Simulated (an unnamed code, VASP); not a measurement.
## Al in VASP and in the unnamed code

```
Al
1.0
    -1.59437    1.59437   -1.59437
    -1.59437   -1.59437    1.59437
     0.00000   10.62011   10.62011
Al
4
Cartesian
  0.0000 5.5803 5.5803
  -1.5944 0.7972 0.7972
  0.0000 2.3916 2.3916
  -1.5944 3.9859 3.9859
```

Alike in both runs: task single point; functional r2SCAN; k mesh 22 × 22 × 7; occupations gaussian, width 0.15 eV; no spin polarisation.

|  | VASP | unnamed code |
| --- | --- | --- |
| version | VASP 6.6.1 | unnamed code |
| potentials or method | VASP PAW PBE potentials, release 64 (Al) | scalar-relativistic, plane waves, PAW |
| plane-wave cutoff (eV) | 520 | 500 |
| valence electrons in the cell | 12 | 12 |

|  | VASP | unnamed code | unnamed code less VASP |
| --- | --- | --- | --- |
| gap on the k mesh at the Fermi level (eV) | none | none | - |
| rms of the force components (eV/Å) | 0.053 | 0.052 | -0.0007 |

VASP's potentials were made for PBE, not for r2SCAN. Atom by atom the forces differ by 0.005 eV/Å (rms over components). A gap of «none» marks a metal or a gap that the smearing closes.

Run times:

- unnamed code: 29 s of wall time on 2 threads of an Arm Neoverse V2, started by `dft run input.yaml --threads 2 --pin off --max-ram 5120MiB --backend cpu --events-out ev --progress --plain --runs-dir out`.

Each time is that of a single run on a shared host, so it is rough. A time includes anything else that the run computed. The unnamed code was a development build.
